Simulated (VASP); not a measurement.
Runs of VASP 6.6.1 on Lu. The structure is that of space group Im-3m (No. 229), or close to it. The cells are those of the table. This isn't the form of Lu at room conditions, which is hcp.

| cell | gap on the mesh (eV) | pressure (GPa) |
| --- | --- | --- |
| a = 2.573 Å, angles 109.5°, 1 atom | none | (a) |
| a = 2.447 Å, angles 109.5°, 1 atom | none | (b) |
| a = 3.107 Å, angles 109.5°, 1 atom | none | 8.1 |
| a = 2.851 Å, angles 109.5°, 1 atom | none | 37.2 |
| a = 2.985 Å, angles 109.5°, 1 atom | none | 19.2 |
| a = 2.704 Å, angles 109.5°, 1 atom | none | 69.4 |

Alike in all rows: task single point; level LDA; potentials or basis VASP PAW PBE potentials, release 64 (Lu); no spin polarisation; k mesh 14 × 14 × 14; cutoff (eV) 520; smearing fermi-dirac 0.1 eV.

Task: Fill in the values left out.

Result: (a) 117.5; (b) 194.1.

Caveats: the cell stands under pressure; the PAW data sets were made with another functional, which shifts forces and pressure a little; spin-orbit coupling is left out, which moves the levels of the heavy elements.

A k mesh can miss the band edges, and the runs leave out spin-orbit coupling on Lu.

A gap of «none» marks levels without a gap at the run's occupations.

Timing: 6 timed runs behind this (LDA single point) took 33 to 58 s of wall time each (median 39 s), on one MPI rank of AMD EPYC 7R43 (Zen 3). Launch command: `mpirun -np 1 vasp_std > vasp.out`. The hosts were shared with other jobs, which can slow a run.
